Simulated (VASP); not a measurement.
Wanted: the native input for a VASP 6.6.1 run.

```
Task                   : single point
Functional             : PBEsol
Potentials or basis    : VASP PAW PBE potentials, release 64 (Al)
Cutoff                 : 500 eV
k mesh                 : 27 × 27 × 27
Occupations            : fermi-dirac, width 0.1 eV
Spin                   : no spin polarisation
Dipole correction      : no
Further INCAR settings : ALGO = Normal; EDIFF = 1e-06; NBANDS = 8
```

The structure of Al lies in POSCAR:

```
Al
1.0
    0.0000000000      1.9990648170      1.9990648170
    1.9990648170      0.0000000000      1.9990648170
    1.9990648170      1.9990648170      0.0000000000
Al
1
Direct
    0.0000000000      0.0000000000      0.0000000000
```

One way to write it, as run:

INCAR

```
  PREC = Accurate
  ENCUT = 500
  EDIFF = 1E-6
  ISMEAR = -1
  SIGMA = 0.1
  LREAL = F
  LASPH = T
  NELM = 120
  ALGO = Normal
  ISIF = 2
  LWAVE = F
  LCHARG = F
  GGA = PS
  NBANDS = 8
  GGA_COMPAT = F
```

KPOINTS

```
regular mesh
0
Gamma
  27 27 27
```

Potentials or basis: VASP PAW PBE potentials, release 64 (Al).

The run is started by

```console
$ cat potpaw_PBE.64/Al/POTCAR > POTCAR
$ mpirun -np 1 vasp_std > vasp.out
```

It gave:

* Pressure: 1.2 GPa
* Band gap on the k mesh: zero (an odd number of electrons rules out a gap without spin polarisation)

Caveat: the PAW data sets were made with another functional, which shifts forces and pressure a little.

Wall time 43 s on 1 thread of Intel Xeon 8481C, on a shared host, peak memory 0.18 GiB.
